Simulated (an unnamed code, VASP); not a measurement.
**WS2: VASP beside the unnamed code**

```
CELL_PARAMETERS angstrom
1.45268 0.83871 6.65640
-1.45268 0.83871 6.65640
0.00000 -1.67741 6.65640
ATOMIC_POSITIONS crystal
W 0.00000 0.00000 0.00000
S 0.75030 0.75030 0.75030
S 0.58100 0.58100 0.58100
```

Change from the starting cell: strain -0.080 along x and y, +0.080 along z, atoms carried along.

Alike in both runs: task single point; functional PBEsol; k mesh 12 × 12 × 12; occupations gaussian, width 0.05 eV; no spin polarisation.

|  | VASP | unnamed code |
| --- | --- | --- |
| version | VASP 6.6.1 | unnamed code |
| potentials or method | VASP PAW PBE potentials, release 64 (W_sv, S) | scalar-relativistic, plane waves, PAW |
| plane-wave cutoff (eV) | 520 | 420 |
| valence electrons in the cell | 26 | 26 |

The unnamed code gave:

```
gap on the k mesh at the Fermi level (eV)                     : 1.02
least direct gap on the mesh (eV)                             : 1.74
pressure (GPa)                                                : 16.4
traceless stress, the component that is largest in VASP (GPa) : -22.50
rms of the force components (eV/Å)                            : 0.389
```

What did VASP give for the same quantities?

gap on the k mesh at the Fermi level (eV): 1.03; least direct gap on the mesh (eV): 1.75; pressure (GPa): 16.6; traceless stress, the component that is largest in VASP (GPa): -22.57; rms of the force components (eV/Å): 0.382.

VASP's potentials were made for PBE, not for PBEsol. Atom by atom the forces differ by 0.011 eV/Å (rms over components).

Spin-orbit coupling is off throughout.

Time and hardware:

|  | VASP | unnamed code |
| --- | --- | --- |
| wall time | not given | 41 s |
| run on | 1 core | 1 thread |
| processor | Intel Xeon 6975P-C (Granite Rapids) | Intel Xeon at 2.5 GHz (Skylake/Cascade Lake) |
| launch command | `mpirun -np 1 vasp_std > vasp.out` | `dft run input.yaml --threads 1 --pin off --max-ram 2560MiB --backend cpu --events-out ev --progress --plain --runs-dir out` |

Each run was timed once on a host shared with other jobs, which can slow it. A run may also have computed things that aren't shown. The unnamed code was a development build.
